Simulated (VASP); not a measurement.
Here is a VASP 6.6.1 calculation.

Contents of INCAR:

```
SYSTEM = Si12O22F
PREC     = Accurate       ! precision mode
ENCUT    = 520            ! plane-wave cutoff, eV
EDIFF    = 1E-6           ! SCF threshold, eV
ISMEAR   = 0              ! smearing method
SIGMA    = 0.02           ! smearing width, eV
LREAL    = Auto         
LASPH    = .True.         ! aspherical terms in the spheres
NELM     = 150            ! most SCF steps
ALGO     = Normal         ! electronic algorithm
ISIF     = 2              ! what is computed and relaxed
LWAVE    = .False.        ! write WAVECAR
LCHARG   = .False.        ! write CHGCAR
ISPIN    = 2              ! spin polarisation
MAGMOM   = 0 0 0 0 0 0 0 0 0 0 0 0 0 0 0 0 0 0 0 0 0 0 0 0 0 0 0 0 0 0 0 0 0 0 1 ! initial moments
LORBIT   = 11             ! projections on sites
IBRION   = 2              ! ionic algorithm
NSW      = 80             ! ionic steps
EDIFFG   = -0.03          ! ionic threshold
KPAR     = 2            
NCORE    = 2
```

The input KPOINTS:

```
regular mesh
0
Gamma
  2 2 2
  0 0 0
```

File POSCAR:

```
Si12O22F
1.0
   -2.2915000000      3.9689940000      5.1890000000
    4.5830000000      0.0000000000      5.1890000000
    4.5830000000      7.9379890000      0.0000000000
Si O F
12 22 1
Direct
    0.9428666900      0.3904666400      0.0285667000
    0.5571333400      0.1095333300      0.9452333400
    0.0000000000      0.0000000000      0.2762000000
    0.9428666900      0.3904666500      0.5285667000
    0.5571333400      0.1095333200      0.4452333500
   -0.0000000100      0.0000000100      0.7761999900
    0.4428666800      0.8904666600      0.2785666800
    0.0571333300      0.6095333300      0.1952333300
    0.5000000100      0.4999999900      0.5262000100
    0.4428666700      0.8904666600      0.7785666700
    0.0571333300      0.6095333400      0.6952333300
    0.5000000100      0.4999999900      0.0262000200
    0.0734500000      0.1688500000      0.1158750000
    0.9881166900      0.5875166400      0.0536417100
    0.3018833400      0.6070833300      0.1487583400
    0.4265500000      0.3311500000      0.9870250000
    0.5118833500      0.9124833200      0.0914583500
    0.1981166700      0.8929166600      0.3532416700
    0.9881166900      0.5875166500      0.5536417000
    0.3018833400      0.6070833300      0.6487583400
    0.4265500100      0.3311499900      0.4870250100
    0.5118833400      0.9124833300      0.5914583500
    0.5734500100      0.6688499900      0.3658750200
    0.4881166800      0.0875166600      0.3036416800
    0.8018833500      0.1070833200      0.3987583600
    0.9265500200      0.8311499800      0.2370250300
    0.0118833300      0.4124833400      0.3414583300
    0.6981166800      0.3929166500      0.6032416900
    0.5734500100      0.6688499900      0.8658750100
    0.4881166700      0.0875166600      0.8036416700
    0.8018833500      0.1070833200      0.8987583500
    0.9265500200      0.8311499800      0.7370250300
    0.0118833300      0.4124833400      0.8414583200
    0.6981166800      0.3929166500      0.1032416900
    0.0734500000      1.1688500000      0.6158749900
```

Potentials or basis: VASP PAW LDA potentials, release 64 (Si, O, F).

Command:

```console
$ cat potpaw_LDA.64/Si/POTCAR potpaw_LDA.64/O/POTCAR potpaw_LDA.64/F/POTCAR > POTCAR
$ mpirun -np 8 vasp_std > vasp.out
```

(1) Predict the net moment.

(2) Estimate the energy gained by relaxing.

Answers

(1) 0.00 μB per cell.

(2) 91.1 meV/atom.

Caveat: the k points lie up to 0.50 Å⁻¹ apart.

The LDA relaxation behind this (35 atoms in its input) took 52 min of wall time on 8 MPI ranks of Intel Xeon 6975P-C (Granite Rapids). The host was shared with other jobs, which can slow a run.
